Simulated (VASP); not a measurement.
Crystal: SrSc3Zn.

```
Sr Sc Zn
1.0
     4.61248    0.00000    0.00000
     0.00000    4.61248    0.00000
     0.00000    0.00000    4.61248
Sr Sc Zn
1 3 1
Direct
  0.00000 0.00000 0.00000
  0.50000 0.00000 0.00000
  0.00000 0.50000 0.00000
  0.00000 0.00000 0.50000
  0.50000 0.50000 0.50000
```

The cell was generated, and may not be a known phase.

| Quantity | Value |
| --- | --- |
| Program | VASP 6.6.1 |
| Task | relaxation of cell and atoms |
| Functional | PBE |
| Potentials or basis | VASP PAW PBE potentials, release 64 (Sr_sv, Sc_sv, Zn) |
| Cutoff | 500 eV |
| k mesh | 4 × 4 × 4 |
| Occupations | gaussian, width 0.1 eV |
| Spin | no spin polarisation |

At the start: pressure 19.3 GPa; volume 19.63 Å³/atom.

**Question.** Where does the relaxation end?

**Answer.** Over 4 steps the energy falls by 342.3 meV/atom and the volume is 28.98 Å³/atom (+47.7 %); space group Pm-3m (No. 221, to 0.1 Å) before and after.

Step by step:
| step | energy change (eV) | largest force (eV/Å) | pressure (GPa) | volume (Å³) |
| --- | --- | --- | --- | --- |
| 1 | 0.0000 | 0.0000 | 19.27 | 98.13 |
| 2 | -1.6887 | 0.0000 | 0.95 | 135.62 |
| 3 | -1.7029 | 0.0000 | 0.56 | 138.67 |
| 4 | -1.7114 | 0.0000 | -0.12 | 144.90 |

Final structure:
```
CELL_PARAMETERS angstrom
5.25237 0.00000 0.00000
0.00000 5.25237 0.00000
0.00000 0.00000 5.25237
ATOMIC_POSITIONS crystal
Sr 0.00000 0.00000 0.00000
Sc 0.50000 0.00000 0.00000
Sc 0.00000 0.50000 0.00000
Sc 0.00000 0.00000 0.50000
Zn 0.50000 0.50000 0.50000
```

Caveat: the volume moved by over 15 % at a fixed basis, so the end points are rough.

Time and hardware: the PBE cell relaxation behind this (5 atoms in its input) took 3.3 min on one MPI rank of Intel Xeon 8481C. Launch command: `mpirun -np 1 vasp_std > vasp.out`. The host was shared, so the time is rough.
